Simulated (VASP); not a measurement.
Write the native input for VASP 6.6.1 that does the following.

```yaml
Task: single point
Functional: PBE
Dispersion: D3(BJ)
Potentials_or_basis: VASP PAW PBE potentials, release 64 (Hf_pv, O)
Cutoff: 600 eV
k_mesh: 8 × 8 × 8
Occupations: gaussian, width 0.02 eV
Spin: no spin polarisation
Dipole_correction: no
Further_INCAR_settings: ALGO = Normal; EDIFF = 1e-06; NBANDS = 18
```

The structure of HfO2 lies in POSCAR:

```
HfO2
1.0
    0.0000000000      2.5366837489      2.5366837489
    2.5366837489      0.0000000000      2.5366837489
    2.5366837489      2.5366837489      0.0000000000
Hf O
1 2
Direct
    0.0000000000      0.0000000000      0.0000000000
    0.2500000000      0.2500000000      0.2500000000
    0.7500000000      0.7500000000      0.7500000000
```

The input as run:

INCAR

```
SYSTEM = HfO2
PREC = Accurate ; ENCUT = 600
EDIFF = 1E-6 ; ISMEAR = 0
SIGMA = 0.02 ; LREAL = .False.
LASPH = .True. ; NELM = 120
ALGO = Normal ; ISIF = 2
LWAVE = .False. ; LCHARG = .True.
GGA = PE ; IVDW = 12
LELF = .True. ; LVHAR = .True.
NBANDS = 18 ; GGA_COMPAT = .False.
```

KPOINTS

```
Automatic mesh
0
Gamma
  8 8 8
  0 0 0
```

Potentials or basis: VASP PAW PBE potentials, release 64 (Hf_pv, O).

Run with:

```sh
$ cat potpaw_PBE.64/Hf_pv/POTCAR potpaw_PBE.64/O/POTCAR > POTCAR
$ mpirun -np 1 vasp_std > vasp.out
```

Results of the run:

* Pressure: -4.1 GPa
* Band gap on the k mesh: 3.80 eV
* Dispersion energy per atom: -0.239 eV

Caveat: the cell stands under tension; spin-orbit coupling is left out, which moves the levels of the heavy elements.

Wall time 23 s on 1 thread of Intel(R) Xeon(R) Processor (Emerald Rapids), on a shared host, peak memory 0.19 GiB.
